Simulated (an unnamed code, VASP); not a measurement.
MgF2: VASP beside the unnamed code

```xyz
6
Lattice="4.6974 0.0000 0.0000 0.0000 4.6974 0.0000 0.0000 0.0000 3.0932" Properties=species:S:1:pos:R:3 pbc="T T T"
Mg    0.0000    0.0000    0.0000
Mg    2.3487    2.3487    1.5466
F     1.4260    1.4260    0.0000
F     3.2714    3.2714    0.0000
F     3.7747    0.9227    1.5466
F     0.9227    3.7747    1.5466
```

Alike in both runs: functional PBE; k mesh 7 × 7 × 11; occupations fermi-dirac, width 0.05 eV; no spin polarisation.

The unnamed code relaxed the structure, and its values are those at the end. VASP's run is a single point on that final structure, the one shown.

```csv
,VASP,unnamed code
version,VASP 6.6.1,unnamed code
potentials or method,"VASP PAW PBE potentials, release 64 (Mg, F)","PAW with the unnamed code's default frozen-core files, scalar-relativistic"
plane-wave cutoff (eV),600,420
valence electrons in the cell,32,48
```

VASP gave:

```
pressure (GPa) : -1.0
```

Task: What did the unnamed code give for the same quantities?

Result: Pressure (GPa): 0.0.

The functional is the same, so the differences come from potentials, cutoffs and numerics. VASP's potentials hold 32 valence electrons a cell and the unnamed code's 48, so a difference there can come from the potentials and not from the codes.

Cost of the runs:

- unnamed code: 10 s of wall time on 2 threads of an Arm Neoverse V2, started by `dft run input.yaml --threads 2 --pin off --max-ram 5120MiB --backend cpu --events-out ev --progress --plain --runs-dir out`.

Each time is that of a single run on a host shared with other jobs, which can slow it. The unnamed code's time covers its whole relaxation, of 5 steps. The unnamed code was a development build. These times show the scale of the cost.
